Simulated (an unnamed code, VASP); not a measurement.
One calculation of MoS2, two programs

INCAR

```
PREC = Accurate
ENCUT = 520
EDIFF = 1E-6
ISMEAR = 0
SIGMA = 0.05
LREAL = F
LASPH = T
NELM = 200
ALGO = Normal
ISIF = 2
LWAVE = F
LCHARG = F
ISPIN = 2
MAGMOM = 0 0 0 0 0 0
LORBIT = 11
LMAXMIX = 4
LDAU = T
LDAUTYPE = 2
LDAUL = 2 -1
LDAUU = 3 0
LDAUJ = 0 0
LDAUPRINT = 1
NBANDS = 39
GGA_COMPAT = F
KPAR = 8
```

KPOINTS

```
Automatic mesh
0
Gamma
  7 7 7
```

The input POSCAR:

```
MoS2
1.0
    1.5814998900     -0.9130793900     12.2466564200
   -1.5814998900     -0.9130793900     12.2466564200
    0.0000000000     -3.6523175600     12.2466564200
Mo S
2 4
Direct
    0.0000000000      0.0000000000      0.0000000000
    0.0000000000      0.0000000000      0.5000000000
    0.7484000000      0.7484000000      0.6258000000
    0.5849000000      0.5849000000      0.7075500000
    0.7484000000      0.7484000000      0.1258000000
    0.5849000000      0.5849000000      0.2075500000
```

Input for the unnamed code:

```yaml
crystal:
  lattice:
    - [1.58149989, -0.91307939, 12.24665642]
    - [-1.58149989, -0.91307939, 12.24665642]
    - [0.0, -3.65231756, 12.24665642]
  atoms:
    - { symbol: Mo, position: [0.0, 0.0, 0.0], spin: 2.0 }
    - { symbol: S, position: [0.7484, 0.7484, 0.6258] }
    - { symbol: S, position: [0.5849, 0.5849, 0.70755] }
    - { symbol: Mo, position: [0.0, 0.0, 0.5], spin: -2.0 }
    - { symbol: S, position: [0.7484, 0.7484, 0.1258] }
    - { symbol: S, position: [0.5849, 0.5849, 0.20755] }
basis:
  ecutwfc: 420
  ecutrho_ratio: 4
kpoints:
  mp_grid: { grid: [7, 7, 7] }
hamiltonian:
  xc: lda
  hubbard:
    sites:
      - { site: 0, l: d, u_eff: 3.0, starting_ns: [{ spin: up, occupation_matrix: s0up }, { spin: down, occupation_matrix: s0down }] }
      - { site: 3, l: d, u_eff: 3.0, starting_ns: [{ spin: up, occupation_matrix: s3up }, { spin: down, occupation_matrix: s3down }] }
    occupation_matrices:
      s0up:
        matrix:
          - [0.97, 0.0, 0.0, 0.0, 0.0]
          - [0.0, 0.02003, 0.0, 0.0, -0.0057]
          - [0.0, 0.0, 0.02, 0.0, 0.0]
          - [0.0, 0.0, 0.0, 0.02, 0.0]
          - [0.0, -0.0057, 0.0, 0.0, 0.96997]
      s0down:
        matrix:
          - [0.02, 0.0, 0.0, 0.0, 0.0]
          - [0.0, 0.02, 0.0, 0.0, 0.0]
          - [0.0, 0.0, 0.02, 0.0, 0.0]
          - [0.0, 0.0, 0.0, 0.02, 0.0]
          - [0.0, 0.0, 0.0, 0.0, 0.02]
      s3up:
        matrix:
          - [0.02, 0.0, 0.0, 0.0, 0.0]
          - [0.0, 0.02, 0.0, 0.0, 0.0]
          - [0.0, 0.0, 0.02, 0.0, 0.0]
          - [0.0, 0.0, 0.0, 0.02, 0.0]
          - [0.0, 0.0, 0.0, 0.0, 0.02]
      s3down:
        matrix:
          - [0.97, 0.0, 0.0, 0.0, 0.0]
          - [0.0, 0.02003, 0.0, 0.0, -0.0057]
          - [0.0, 0.0, 0.02, 0.0, 0.0]
          - [0.0, 0.0, 0.0, 0.02, 0.0]
          - [0.0, -0.0057, 0.0, 0.0, 0.96997]
    ns_hold: { iters: 8 }
scf:
  occupations: { method: gaussian, width: 0.05 }
  lower_state_search: "off"
  max_iter: 150
output:
  forces: true
  stress: true
  eigenvalues: true
  populations: true
  hubbard: { sites: [{ site: 0, l: d }, { site: 3, l: d }] }
  write_density: true
  write_potential: true
  elf: true
  volumetric_format: npy
magnetization:
  spin_polarized: true
```

Alike in both runs: task single point; functional LDA; k mesh 7 × 7 × 7; occupations gaussian, width 0.05 eV; collinear spin; Hubbard terms Mo d U = 3.0 eV.

```csv
,VASP,unnamed code
version,VASP 6.6.1,unnamed code
potentials or method,"VASP PAW LDA potentials, release 64 (Mo_sv, S)","scalar-relativistic, plane waves, PAW"
plane-wave cutoff (eV),520,420
valence electrons in the cell,52,52
```

VASP gave:

| Item | Value |
| --- | --- |
| gap on the k mesh at the Fermi level (eV) | 0.89 |
| least direct gap on the mesh (eV) | 1.90 |
| pressure (GPa) | 3.3 |
| rms of the force components (eV/Å) | 0.489 |

Question: Estimate the unnamed code's values.

Answer: gap on the k mesh at the Fermi level (eV): 0.84; least direct gap on the mesh (eV): 2.05; pressure (GPa): 1.3; rms of the force components (eV/Å): 0.382.

LDA's correlation is that of Perdew and Zunger in VASP and of Perdew and Wang (1992) in the unnamed code. The programs project onto different local orbitals, so the same U acts differently, and such runs can settle in different states. The unnamed code's warnings: seeded moment not kept, specified occupation not kept, symmetry narrowed by occupation matrices.

Time and hardware:

- unnamed code: 24 s of wall time on 4 threads of an Arm Neoverse V2, started by `dft run input.yaml --threads 4 --pin off --max-ram 6144MiB --backend cpu --events-out ev --progress --plain --runs-dir out`.

Each run was timed once on a shared host, so it is rough. A time includes anything else that the run computed. The unnamed code was a development build. These times show the scale of the cost.
